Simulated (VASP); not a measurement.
# LiNbO3 (R-3) in VASP: a series of runs

LiNbO3 is run at these levels: r2SCAN; tasks: single point.

Program: VASP 6.6.1. These are calculated values, not measurements. Logs are shortened: lines on timing, memory, paths and dates and some standing lists are left out, and cuts for length are marked.

**1. The cell of the first run**

The structure is trigonal, space group R-3 (No. 148). The conventional cell has a = 5.060 Å, b = 5.060 Å, c = 13.259 Å, α = 90.00°, β = 90.00°, γ = 120.00°. Li (site symmetry 3) has 6 O at 1.99 to 2.11 Å within 2.6 Å. Within 2.5 Å of Nb (site symmetry 3) lie 6 O at 1.87 to 2.10 Å. O (site symmetry 1) has 2 Nb at 1.87 to 2.10 Å and 2 Li at 1.99 to 2.11 Å and 3 O at 2.60 to 2.66 Å within 2.7 Å.

**2. Single point, r2SCAN (9.80 Å³/atom)**

Contents of POSCAR:

```
LiNbO3
1.0
    2.5298791734      1.4606264218      4.4196557871
   -2.5298791734      1.4606264218      4.4196557871
    0.0000000000     -2.9212528436      4.4196557870
Li Nb O
2 2 6
Direct
    0.3572253342      0.3572253342      0.3572253342
    0.6427746658      0.6427746658      0.6427746658
    0.1408362112      0.1408362112      0.1408362112
    0.8591637888      0.8591637888      0.8591637888
    0.5588898675      0.9515128953      0.2340677394
    0.2340677394      0.5588898675      0.9515128953
    0.9515128953      0.2340677394      0.5588898675
    0.4411101325      0.0484871047      0.7659322606
    0.7659322606      0.4411101325      0.0484871047
    0.0484871047      0.7659322606      0.4411101325
```

Contents of INCAR.step1:

```
PREC = Accurate
ENCUT = 520
ISMEAR = 0
SIGMA = 0.02
LREAL = F
LASPH = T
NELM = 60
NBANDS = 45
GGA = PE
ALGO = Normal
EDIFF = 1E-4
LWAVE = T
LCHARG = F
```

Contents of INCAR.step2:

```
PREC = Accurate
ENCUT = 520
EDIFF = 1E-6
ISMEAR = 0
SIGMA = 0.02
LREAL = F
LASPH = T
NELM = 60
ALGO = Normal
ISIF = 2
LWAVE = F
LCHARG = F
METAGGA = R2SCAN
LMIXTAU = T
NBANDS = 45
ISTART = 1
```

Contents of KPOINTS:

```
regular mesh
0
Gamma
  6 6 6
```

Potentials or basis: VASP PAW PBE potentials, release 64 (Li_sv, Nb_sv, O).

Launch:

```bash
$ cat potpaw_PBE.64/Li_sv/POTCAR potpaw_PBE.64/Nb_sv/POTCAR potpaw_PBE.64/O/POTCAR > POTCAR
$ cp INCAR.step1 INCAR
$ mpirun -np 1 vasp_std > vasp.out
$ cp INCAR.step2 INCAR
$ mpirun -np 1 vasp_std > vasp.out
```

OUTCAR:

```text
PREC = Accurate
   ENCUT = 520
   EDIFF = 1E-6
   ISMEAR = 0
   LREAL = F
   LASPH = T
   NELM = 60
   ISIF = 2
   METAGGA = R2SCAN
   ISTART = 1

 ion  position               nearest neighbor table
   1  0.357  0.357  0.357-  10 1.99   8 1.99   9 1.99   6 2.11   5 2.11   7 2.11
   2  0.643  0.643  0.643-   7 1.99   5 1.99   6 1.99   9 2.11   8 2.11  10 2.11
   3  0.141  0.141  0.141-   9 1.87   8 1.87  10 1.87   7 2.10   5 2.10   6 2.10   4 3.00   4 3.00
                             4 3.00
   4  0.859  0.859  0.859-   6 1.87   5 1.87   7 1.87  10 2.10   8 2.10   9 2.10   3 3.00   3 3.00
                             3 3.00
   5  0.559  0.952  0.234-   4 1.87   2 1.99   3 2.10   1 2.11
   6  0.234  0.559  0.952-   4 1.87   2 1.99   3 2.10   1 2.11
   7  0.952  0.234  0.559-   4 1.87   2 1.99   3 2.10   1 2.11
   8  0.441  0.048  0.766-   3 1.87   1 1.99   4 2.10   2 2.11
   9  0.766  0.441  0.048-   3 1.87   1 1.99   4 2.10   2 2.11
  10  0.048  0.766  0.441-   3 1.87   1 1.99   4 2.10   2 2.11

  LATTYP: Found a trigonal (rhomboedric) cell.
 ALAT       =     5.2978368654
 COS(alpha) =     0.5439290678

  Lattice vectors:

 A1 = (   2.5298791734,   1.4606264218,   4.4196557871)
 A2 = (  -2.5298791734,   1.4606264218,   4.4196557871)
 A3 = (   0.0000000000,  -2.9212528436,   4.4196557870)

Analysis of symmetry for initial positions (statically):
=====================================================================
 Subroutine PRICEL returns:
 Original cell was already a primitive cell.

 Routine SETGRP: Setting up the symmetry group for a
 trigonal (rhombohedral) supercell.

 Subroutine GETGRP returns: Found  6 space group operations
 (whereof  6 operations were pure point group operations)
 out of a pool of 12 trial point group operations.

The static configuration has the point symmetry S_6 .

Analysis of symmetry for dynamics (positions and initial velocities):
=====================================================================
 Subroutine PRICEL returns:
 Original cell was already a primitive cell.

 Routine SETGRP: Setting up the symmetry group for a
 trigonal (rhombohedral) supercell.

 Subroutine GETGRP returns: Found  6 space group operations
 (whereof  6 operations were pure point group operations)
 out of a pool of 12 trial point group operations.

The dynamic configuration has the point symmetry S_6 .

 Subroutine INISYM returns: Found  6 space group operations
 (whereof  6 operations are pure point group operations),
 and found     1 'primitive' translations

----------------------------------------------------------------------------------------

                                     Primitive cell

  volume of cell :      97.9893

  direct lattice vectors                    reciprocal lattice vectors
     2.529879173  1.460626422  4.419655787     0.197637897  0.114106293  0.075420655
    -2.529879173  1.460626422  4.419655787    -0.197637897  0.114106293  0.075420655
     0.000000000 -2.921252844  4.419655787     0.000000000 -0.228212586  0.075420655

  length of vectors
     5.297836865  5.297836865  5.297836865     0.240352366  0.240352366  0.240352366

  position of ions in fractional coordinates (direct lattice)
     0.357225334  0.357225334  0.357225334
     0.642774666  0.642774666  0.642774666
     0.140836211  0.140836211  0.140836211
     0.859163789  0.859163789  0.859163789
     0.558889867  0.951512895  0.234067739
     0.234067739  0.558889867  0.951512895
     0.951512895  0.234067739  0.558889867
     0.441110133  0.048487105  0.765932261
     0.765932261  0.441110133  0.048487105
     0.048487105  0.765932261  0.441110133

  ion indices of the primitive-cell ions
   primitive index   ion index
                 1           1
                 2           2
                 3           3
                 4           4
                 5           5
                 6           6
                 7           7
                 8           8
                 9           9
                10          10

----------------------------------------------------------------------------------------

 KPOINTS: regular mesh

Automatic generation of k-mesh.
 Grid dimensions read from file:
 generate k-points for:    6    6    6

 Generating k-lattice:

  Cartesian coordinates                     Fractional coordinates (reciprocal lattice)
     0.032939650  0.019017716  0.012570109     0.166666667  0.000000000 -0.000000000
    -0.032939650  0.019017716  0.012570109     0.000000000  0.166666667 -0.000000000
     0.000000000 -0.038035431  0.012570109     0.000000000  0.000000000  0.166666667

  Length of vectors
     0.040058728  0.040058728  0.040058728

  Shift w.r.t. Gamma in fractional coordinates (k-lattice)
     0.000000000  0.000000000  0.000000000

 Subroutine IBZKPT returns following result:
 ===========================================

 Found     40 irreducible k-points:

 Following reciprocal coordinates:
[... 51 lines left out ...]
   IVDW    =     0    specifies the selected vdW correction
   LEPSILON=     F    determine dielectric tensor
   LRPA    =     F    only Hartree local field effects (RPA)
 non-spin polarized calculation
 Gauss-broadening in eV      SIGMA  =   0.02
  energy-cutoff  :      520.00
  volume of cell :       97.99
 maximum number of plane-waves:      2657
   NGX = 19   NGY = 19   NGZ = 19

 number of electron      68.0000003 magnetization

 Free energy of the ion-electron system (eV)
  ---------------------------------------------------
  ext. energy  EPLUGINS =         0.00000000
  ---------------------------------------------------
  free energy    TOTEN  =      -117.75351536 eV

  energy without entropy =     -117.75351536  energy(sigma->0) =     -117.75351536

 E-fermi :   3.9335     XC(G=0): -11.9432

 val. band max:        3.8359786024   @ k =   0.3333   0.3333  -0.0000
 cond. band min:       8.1800295238   @ k =   0.5000  -0.0000  -0.1667
 fundamental gap:      4.3440509213
 Fermi energy:         3.9334790814

 k-point     1 :       0.0000    0.0000    0.0000
  band No.  band energies     occupation
      1     -51.7865      2.00000
      2     -51.6667      2.00000
      3     -39.3503      2.00000
      4     -39.3336      2.00000
      5     -27.6805      2.00000
      6     -27.6805      2.00000
[... 37 lines left out ...]
     44      13.2993      0.00000
     45      13.2993      0.00000

 k-point     2 :       0.1667   -0.0000    0.0000
  band No.  band energies     occupation
      1     -51.7795      2.00000
      2     -51.6738      2.00000
      3     -39.3493      2.00000
      4     -39.3346      2.00000
      5     -27.6979      2.00000
      6     -27.6651      2.00000
[... 37 lines left out ...]
     44      13.3299      0.00000
     45      13.4100      0.00000

 k-point     3 :       0.3333   -0.0000   -0.0000
  band No.  band energies     occupation
      1     -51.7615      2.00000
      2     -51.6920      2.00000
      3     -39.3468      2.00000
      4     -39.3371      2.00000
      5     -27.7293      2.00000
      6     -27.6256      2.00000
[... 37 lines left out ...]
     44      13.4638      0.00000
     45      14.3848      0.00000

 k-point     4 :       0.5000    0.0000    0.0000
  band No.  band energies     occupation
      1     -51.7473      2.00000
      2     -51.7063      2.00000
      3     -39.3449      2.00000
      4     -39.3391      2.00000
      5     -27.7437      2.00000
      6     -27.5980      2.00000
[... 901 lines left out ...]
     44      13.3657      0.00000
     45      14.2353      0.00000

 k-point    23 :       0.3333    0.3333    0.1667
  band No.  band energies     occupation
      1     -51.7786      2.00000
      2     -51.6747      2.00000
      3     -39.3493      2.00000
      4     -39.3347      2.00000
      5     -27.7029      2.00000
      6     -27.6664      2.00000
[... 37 lines left out ...]
     44      13.3476      0.00000
     45      13.9061      0.00000

 k-point    24 :       0.5000    0.3333    0.1667
  band No.  band energies     occupation
      1     -51.7657      2.00000
      2     -51.6877      2.00000
      3     -39.3475      2.00000
      4     -39.3365      2.00000
      5     -27.7313      2.00000
      6     -27.6319      2.00000
[... 37 lines left out ...]
     44      13.2679      0.00000
     45      14.5205      0.00000

 [... further k-points ...]

------------------------ aborting loop because EDIFF is reached ----------------------------------------

  FORCE on cell =-STRESS in cart. coord.  units (eV):
  Direction    XX          YY          ZZ          XY          YZ          ZX
  --------------------------------------------------------------------------------------
  -------------------------------------------------------------------------------------
  Total        9.1292257      9.1292257      9.0593239     -0.0000008      0.0000000     -0.0000000
  in kB      149.2677197    149.2677197    148.1247869     -0.0000123      0.0000000     -0.0000000
  external PRESSURE =     148.8867421 kB  Pullay stress =       0.0000000 kB

 VOLUME and BASIS-vectors are now :
 -----------------------------------------------------------------------------
  energy-cutoff  :      520.00
  volume of cell :       97.99
      direct lattice vectors                 reciprocal lattice vectors
     2.529879173  1.460626422  4.419655787     0.197637897  0.114106293  0.075420655
    -2.529879173  1.460626422  4.419655787    -0.197637897  0.114106293  0.075420655
     0.000000000 -2.921252844  4.419655787     0.000000000 -0.228212586  0.075420655

 POSITION                                       TOTAL-FORCE (eV/Angst)
 -----------------------------------------------------------------------------------
      0.00000      0.00000      4.73644         0.000000      0.000000     -0.008700
      0.00000      0.00000      8.52253         0.000000      0.000000      0.008700
      0.00000      0.00000      1.86734         0.000000      0.000000      0.018505
      0.00000      0.00000     11.39162         0.000000      0.000000     -0.018505
     -0.99329      1.52236      7.70996        -0.010760     -0.024061      0.027637
     -0.82176     -1.62139      7.70996         0.026218      0.002712      0.027637
      1.81505      0.09903      7.70996        -0.015457      0.021349      0.027637
      0.99329     -1.52236      5.54901         0.010760      0.024061     -0.027637
      0.82176      1.62139      5.54901        -0.026218     -0.002712     -0.027637
     -1.81505     -0.09903      5.54901         0.015457     -0.021349     -0.027637
 -----------------------------------------------------------------------------------
    total drift:                               -0.000000     -0.000000      0.000000

  FREE ENERGIE OF THE ION-ELECTRON SYSTEM (eV)
  ---------------------------------------------------
  free  energy   TOTEN  =      -117.7535153640 eV

  energy  without entropy=     -117.7535153640  energy(sigma->0) =     -117.75351536
```

It took 9.3 min on 1 thread of Intel Xeon 6975P-C (Granite Rapids), shared host; peak memory 0.34 GiB.

Results:

```
Free energy            : -117.7535 eV
Largest force          : 0.038 eV/Å
Band gap on the k mesh : 4.34 eV (least direct gap 4.37 eV)
```

Forces in eV/Å, atoms in the order of the input:
```
Li   0.000  0.000 -0.009
Li   0.000  0.000  0.009
Nb   0.000  0.000  0.019
Nb   0.000  0.000 -0.019
O   -0.011 -0.024  0.028
O    0.026  0.003  0.028
O   -0.015  0.021  0.028
O    0.011  0.024 -0.028
O   -0.026 -0.003 -0.028
O    0.015 -0.021 -0.028
```

Levels at points of the mesh, in eV from the valence-band top:
```csv
k point,band 30,band 31,band 32,band 33,band 34,band 35,band 36,band 37,band 38,band 39
"(0.00, 0.00, 0.00)",-0.66,-0.59,-0.25,-0.25,-0.17,4.68,5.31,5.31,5.42,5.83
"(0.50, 0.00, 0.00)",-0.69,-0.39,-0.27,-0.17,-0.16,4.40,4.46,5.37,5.46,5.98
"(0.50, 0.50, 0.00)",-0.84,-0.39,-0.35,-0.28,-0.13,4.36,5.05,5.34,5.38,5.93
"(0.50, 0.50, 0.50)",-0.60,-0.50,-0.50,-0.29,-0.29,4.79,5.35,5.35,5.81,5.83
```

Caveat: the cutoff is under 1.25 times the usual one of these potentials, so pressure, stress and relaxed cells hold a basis-set (Pulay) error; the PAW data sets were made with another functional, which shifts forces and pressure a little. A k mesh can miss the band edges.

**3. Single point, r2SCAN (10.13 Å³/atom)**

This run uses another cell than the first one, of 10.13 Å³/atom.

Contents of POSCAR:

```
LiNbO3
1.0
    2.5499433706      1.4722104915      4.4986857311
   -2.5499433706      1.4722104915      4.4986857311
    0.0000000000     -2.9444209829      4.4986857311
Li Nb O
2 2 6
Direct
    0.3572887202      0.3572887202      0.3572887202
    0.6427112798      0.6427112798      0.6427112798
    0.1417174932      0.1417174932      0.1417174932
    0.8582825068      0.8582825068      0.8582825068
    0.5599182728      0.9526556947      0.2292593876
    0.2292593876      0.5599182728      0.9526556947
    0.9526556947      0.2292593876      0.5599182728
    0.4400817272      0.0473443053      0.7707406124
    0.7707406124      0.4400817272      0.0473443053
    0.0473443053      0.7707406124      0.4400817272
```

Contents of INCAR.step1:

```
PREC = Accurate
ENCUT = 520
ISMEAR = 0
SIGMA = 0.02
LREAL = False
LASPH = True
NELM = 80
NBANDS = 45
GGA = PE
ALGO = Normal
EDIFF = 1E-4
LWAVE = True
LCHARG = False
```

Contents of INCAR.step2:

```
PREC = Accurate
ENCUT = 520
EDIFF = 1E-7
ISMEAR = 0
SIGMA = 0.02
LREAL = False
LASPH = True
NELM = 80
ALGO = Normal
ISIF = 2
LWAVE = False
LCHARG = False
METAGGA = R2SCAN
LMIXTAU = True
NBANDS = 45
ISTART = 1
```

Contents of KPOINTS:

```
Automatic mesh
0
Gamma
  6 6 6
```

Potentials or basis: VASP PAW PBE potentials, release 64 (Li_sv, Nb_sv, O).

Launch:

```bash
$ cat potpaw_PBE.64/Li_sv/POTCAR potpaw_PBE.64/Nb_sv/POTCAR potpaw_PBE.64/O/POTCAR > POTCAR
$ cp INCAR.step1 INCAR
$ mpirun -np 1 vasp_std > vasp.out
$ cp INCAR.step2 INCAR
$ mpirun -np 1 vasp_std > vasp.out
```

It took 7.8 min on 1 thread of Intel Xeon 6975P-C (Granite Rapids), shared host; peak memory 0.35 GiB.

It converged, with:

```
Free energy            : -118.0142 eV
Largest force          : 0.042 eV/Å
Band gap on the k mesh : 4.38 eV (least direct gap 4.39 eV)
```

Forces in eV/Å, atoms in the order of the input:
```
Li   0.000  0.000  0.009
Li   0.000  0.000 -0.009
Nb   0.000  0.000  0.014
Nb   0.000  0.000 -0.014
O   -0.011 -0.026  0.032
O    0.028  0.004  0.032
O   -0.018  0.022  0.032
O    0.011  0.026 -0.032
O   -0.028 -0.004 -0.032
O    0.018 -0.022 -0.032
```

Levels at points of the mesh, in eV from the valence-band top:
| k point | band 31 | band 32 | band 33 | band 34 | band 35 | band 36 | band 37 | band 38 |
| --- | --- | --- | --- | --- | --- | --- | --- | --- |
| (0.00, 0.00, 0.00) | -0.55 | -0.24 | -0.24 | -0.22 | 4.74 | 5.32 | 5.32 | 5.34 |
| (0.50, 0.00, 0.00) | -0.39 | -0.27 | -0.17 | -0.15 | 4.45 | 4.46 | 5.38 | 5.39 |
| (0.50, 0.50, 0.00) | -0.40 | -0.33 | -0.25 | -0.11 | 4.39 | 5.01 | 5.34 | 5.35 |
| (0.50, 0.50, 0.50) | -0.46 | -0.46 | -0.30 | -0.30 | 4.80 | 5.35 | 5.35 | 5.70 |

Caveat: the cutoff is under 1.25 times the usual one of these potentials, so pressure, stress and relaxed cells hold a basis-set (Pulay) error; the PAW data sets were made with another functional, which shifts forces and pressure a little. A k mesh can miss the band edges.

**4. Single point, r2SCAN (10.47 Å³/atom)**

This run uses another cell than the first one, of 10.47 Å³/atom.

Contents of POSCAR:

```
LiNbO3
1.0
    2.5689510240      1.4831845653      4.5784822894
   -2.5689510240      1.4831845653      4.5784822894
    0.0000000000     -2.9663691305      4.5784822894
Li Nb O
2 2 6
Direct
    0.3568869770      0.3568869770      0.3568869770
    0.6431130230      0.6431130230      0.6431130230
    0.1424071032      0.1424071032      0.1424071032
    0.8575928968      0.8575928968      0.8575928968
    0.5606612117      0.9539196519      0.2245379280
    0.2245379280      0.5606612117      0.9539196519
    0.9539196519      0.2245379280      0.5606612117
    0.4393387883      0.0460803481      0.7754620720
    0.7754620720      0.4393387883      0.0460803481
    0.0460803481      0.7754620720      0.4393387883
```

Contents of INCAR.step1:

```
SYSTEM = LiNbO3
PREC = Accurate ; ENCUT = 520
ISMEAR = 0 ; SIGMA = 0.02
LREAL = .FALSE. ; LASPH = .TRUE.
NELM = 60 ; NBANDS = 45
GGA = PE ; ALGO = Normal
EDIFF = 1E-4 ; LWAVE = .TRUE.
LCHARG = .FALSE.
```

Contents of INCAR.step2:

```
SYSTEM = LiNbO3
PREC = Accurate ; ENCUT = 520
EDIFF = 1E-6 ; ISMEAR = 0
SIGMA = 0.02 ; LREAL = .FALSE.
LASPH = .TRUE. ; NELM = 60
ALGO = Normal ; ISIF = 2
LWAVE = .FALSE. ; LCHARG = .TRUE.
METAGGA = R2SCAN ; LMIXTAU = .TRUE.
LELF = .TRUE. ; LVHAR = .TRUE.
NBANDS = 45 ; ISTART = 1
```

Contents of KPOINTS:

```
Automatic mesh
0
G
  6 6 6
  0 0 0
```

Launch:

```bash
$ cat potpaw_PBE.64/Li_sv/POTCAR potpaw_PBE.64/Nb_sv/POTCAR potpaw_PBE.64/O/POTCAR > POTCAR
$ cp INCAR.step1 INCAR
$ mpirun -np 1 vasp_std > vasp.out
$ cp INCAR.step2 INCAR
$ mpirun -np 1 vasp_std > vasp.out
```

Run time: 10 min. Hardware: 1 thread of Intel Xeon 6975P-C (Granite Rapids), shared host; peak memory 0.38 GiB.

Results (log left out):

- Free energy: -118.1810 eV
- Largest force: 0.047 eV/Å
- Band gap on the k mesh: 4.40 eV

Forces on the atoms (eV/Å):
```
Li   0.000  0.000 -0.016
Li   0.000  0.000  0.016
Nb   0.000  0.000  0.021
Nb   0.000  0.000 -0.021
O   -0.007 -0.033  0.033
O    0.032  0.010  0.033
O   -0.025  0.023  0.033
O    0.007  0.033 -0.033
O   -0.032 -0.010 -0.033
O    0.025 -0.023 -0.033
```

Levels at points of the mesh, in eV from the valence-band top:
| k point | band 31 | band 32 | band 33 | band 34 | band 35 | band 36 | band 37 | band 38 |
| --- | --- | --- | --- | --- | --- | --- | --- | --- |
| (0.00, 0.00, 0.00) | -0.52 | -0.27 | -0.24 | -0.24 | 4.79 | 5.28 | 5.33 | 5.33 |
| (0.50, 0.00, 0.00) | -0.39 | -0.26 | -0.18 | -0.14 | 4.46 | 4.49 | 5.33 | 5.39 |
| (0.50, 0.50, 0.00) | -0.42 | -0.32 | -0.23 | -0.09 | 4.40 | 4.97 | 5.30 | 5.37 |
| (0.50, 0.50, 0.50) | -0.42 | -0.42 | -0.30 | -0.30 | 4.81 | 5.35 | 5.35 | 5.61 |

Caveat: the cutoff is under 1.25 times the usual one of these potentials, so pressure, stress and relaxed cells hold a basis-set (Pulay) error; the PAW data sets were made with another functional, which shifts forces and pressure a little.

**5. The runs side by side**

```csv
cell,gap on the mesh (eV),largest force (eV/Å)
"a = 5.298 Å, angles 57.0°, 10 atoms, atomic positions A",4.34,0.04
"a = 5.377 Å, angles 56.6°, 10 atoms, atomic positions B",4.38,0.04
"a = 5.455 Å, angles 56.2°, 10 atoms, atomic positions C",4.40,0.05
```

Alike in all rows: task single point; level r2SCAN; potentials or basis VASP PAW PBE potentials, release 64 (Li_sv, Nb_sv, O); no spin polarisation; k mesh 6 × 6 × 6; cutoff (eV) 520; smearing gaussian 0.02 eV.

Caveats: the cutoff is under 1.25 times the usual one of these potentials, so pressure, stress and relaxed cells hold a basis-set (Pulay) error; the PAW data sets were made with another functional, which shifts forces and pressure a little.

Absolute energies hang on the potentials; compare differences alone.
